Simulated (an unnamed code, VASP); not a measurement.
**Two plane-wave programs on Sr**

File INCAR:

```
SYSTEM = Sr
  ALGO = Normal
  EDIFF = 1E-7
  ENCUT = 520
  GGA = PS
  ISIF = 2
  ISMEAR = 0
  LASPH = .True.
  LCHARG = .True.
  LELF = .True.
  LREAL = .False.
  LVHAR = .True.
  LWAVE = .False.
  NBANDS = 17
  NELM = 100
  PREC = Accurate
  SIGMA = 0.15
```

KPOINTS

```
k-points
0
Gamma
  12 12 8
  0 0 0
```

POSCAR

```
Sr
1.0
    4.3413454729      0.0000000000      0.0000000000
   -2.1706727365      3.6325753296      0.0000000000
    0.0000000000      0.0000000000      6.8785266073
Sr
2
Direct
    0.3333333333      0.6666666667      0.2500000000
    0.6666666667      0.3333333333      0.7500000000
```

Input for the unnamed code:

```yaml
crystal:
  lattice:
    - [4.3413454729, 0.0, 0.0]
    - [-2.1706727365, 3.6325753296, 0.0]
    - [0.0, 0.0, 6.8785266073]
  atoms:
    - { symbol: Sr, position: [0.3333333333, 0.6666666667, 0.25] }
    - { symbol: Sr, position: [0.6666666667, 0.3333333333, 0.75] }
basis:
  ecutwfc: 420
kpoints:
  mp_grid: { grid: [12, 12, 8] }
hamiltonian:
  xc: pbesol
scf:
  occupations: { method: gaussian, width: 0.15 }
output:
  forces: true
  stress: true
  eigenvalues: true
```

Change from the starting cell: mode 4 frozen in at +0.000 Å, normal strain along x +0.0350.

Alike in both runs: task single point; functional PBEsol; k mesh 12 × 12 × 8; occupations gaussian, width 0.15 eV; no spin polarisation.

|  | VASP | unnamed code |
| --- | --- | --- |
| version | VASP 6.6.1 | unnamed code |
| potentials or method | VASP PAW PBE potentials, release 64 (Sr_sv) | scalar-relativistic, plane waves, PAW |
| plane-wave cutoff (eV) | 520 | 420 |
| valence electrons in the cell | 20 | 20 |

```tsv
	VASP	unnamed code	unnamed code less VASP
gap on the k mesh at the Fermi level (eV)	none	none	-
pressure (GPa)	-0.4	-0.4	-0.01
traceless stress, the component that is largest in VASP (GPa)	-0.41	-0.41	0.000
rms of the force components (eV/Å)	0.019	0.018	-0.0001
```

VASP's potentials were made for PBE, not for PBEsol. Atom by atom the forces differ by 0.000 eV/Å (rms over components). A gap of «none» marks a metal or a gap that the smearing closes. With one functional, cell and mesh, what is left measures potentials, basis and numerics.

Time and hardware:

- unnamed code: 13 s of wall time on 1 thread of an Arm Neoverse V2, started by `dft run input.yaml --threads 1 --pin off --max-ram 2048MiB --backend cpu --events-out ev --progress --plain --runs-dir out`.

Each time is that of a single run on a host shared with other jobs, which can slow it. A time includes anything else that the run computed. The unnamed code was a development build.
